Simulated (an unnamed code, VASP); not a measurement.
**LiF: VASP beside the unnamed code**

```
F Li
1.0
     3.04040    0.00000    0.00000
    -1.52020    2.63306    0.00000
     0.00000    0.00000    4.77506
F Li
2 2
Cartesian
  1.5202 0.8777 2.3581
  0.0000 1.7554 4.7457
  1.5202 0.8777 4.2076
  0.0000 1.7554 1.8200
```

Alike in both runs: task single point; functional PBE; k mesh 10 × 10 × 6; occupations fermi-dirac, width 0.05 eV; no spin polarisation.

|  | VASP | unnamed code |
| --- | --- | --- |
| version | VASP 6.6.1 | unnamed code |
| potentials or method | VASP PAW PBE potentials, release 64 (F, Li_sv) | unnamed-code PAW |
| plane-wave cutoff (eV) | 520 | 420 |
| valence electrons in the cell | 20 | 20 |

The unnamed code gave:

```
gap on the k mesh at the Fermi level (eV) : 8.03
least direct gap on the mesh (eV)         : 8.03
```

Which values does VASP return?

gap on the k mesh at the Fermi level (eV): 8.02; least direct gap on the mesh (eV): 8.02.

Noted on VASP's run: the cutoff is under 1.25 times that of the potentials, so the pressure is a little rough.

Time and hardware:

- unnamed code: 1 s of wall time on 2 threads of an Arm Neoverse V2, started by `dft run input.yaml --threads 2 --pin off --max-ram 5120MiB --backend cpu --events-out ev --progress --plain --runs-dir out`.

Each time is that of a single run on a host shared with other jobs, which can slow it. A time includes anything else that the run computed. The unnamed code was a development build.
